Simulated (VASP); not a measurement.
Here is a VASP 6.6.1 calculation.

Contents of POSCAR:

```
MgO
1.0
    0.0000000000      2.1085000000      2.1085000000
    2.1085000000      0.0000000000      2.1085000000
    2.1085000000      2.1085000000      0.0000000000
Mg O
1 1
Direct
    0.0000000000      0.0000000000      0.0000000000
    0.5000000000      0.5000000000      0.5000000000
```

INCAR.step1

```
SYSTEM = MgO
PREC = Accurate
ENCUT = 660
ISMEAR = 0
SIGMA = 0.02
LREAL = .FALSE.
LASPH = .TRUE.
NELM = 120
GGA = PE
ALGO = Normal
EDIFF = 1E-5
LWAVE = .TRUE.
LCHARG = .FALSE.
GGA_COMPAT = .FALSE.
IBRION = 2
ISIF = 3
EDIFFG = -0.005
NELMIN = 4
NSW = 100
```

File INCAR.step2:

```
SYSTEM = MgO
PREC = Accurate
ENCUT = 660
EDIFF = 1E-7
ISMEAR = 0
SIGMA = 0.02
LREAL = .FALSE.
LASPH = .TRUE.
NELM = 120
ALGO = Normal
ISIF = 3
LWAVE = .FALSE.
LCHARG = .FALSE.
METAGGA = R2SCAN
LMIXTAU = .TRUE.
LUSE_VDW = .TRUE.
IVDW_NL = 2
BPARAM = 11.95
CPARAM = 0.0093
IBRION = 2
NSW = 100
EDIFFG = -0.002
PSTRESS = 232.0
ISTART = 1
GGA_COMPAT = .FALSE.
NELMIN = 4
```

KPOINTS

```
regular mesh
0
G
  10 10 10
  0 0 0
```

Potentials or basis: VASP PAW PBE potentials, release 64 (Mg, O).

Launch:

```sh
$ cat potpaw_PBE.64/Mg/POTCAR potpaw_PBE.64/O/POTCAR > POTCAR
$ cp INCAR.step1 INCAR
$ mpirun -np 1 vasp_std > vasp.out
$ cp INCAR.step2 INCAR
$ mpirun -np 1 vasp_std > vasp.out
```

**Question.** Predict the space group after relaxing (to 0.1 Å).

**Answer.** Fm-3m (No. 225).

**Question.** What does it give for the relaxed volume?

**Answer.** 8.24 Å³/atom.

**Question.** Estimate the band gap on the k mesh.

**Answer.** 6.95 eV.

**Question.** Predict the relaxed cell.

**Answer.** a = 2.856 Å, b = 2.856 Å, c = 2.856 Å, α = 60.00°, β = 60.00°, γ = 60.00°.

Step by step:
| step | energy change (eV) | largest force (eV/Å) | pressure (GPa) | volume (Å³) |
| --- | --- | --- | --- | --- |
| 1 | 0.0000 | 0.0000 | -3.89 | 18.75 |
| 2 | 0.5378 | 0.0000 | 59.17 | 14.77 |
| 3 | 0.1116 | 0.0000 | 22.67 | 16.50 |
| 4 | 0.1178 | 0.0000 | 23.36 | 16.46 |
| 5 | 0.1152 | 0.0000 | 23.07 | 16.48 |
| 6 | 0.1165 | 0.0000 | 23.22 | 16.47 |

Caveat: the cell is relaxed towards a set pressure, so the run minimises the enthalpy, not the energy; the PAW data sets were made with another functional, which shifts forces and pressure a little. r2SCAN opens gaps a little over a GGA but as a rule still falls short of measured ones.

Timing: the VASP run behind this (2 atoms in its input) took 10 min (wall time) on one MPI rank of Intel Xeon 8481C. The host was shared, so the time is rough.
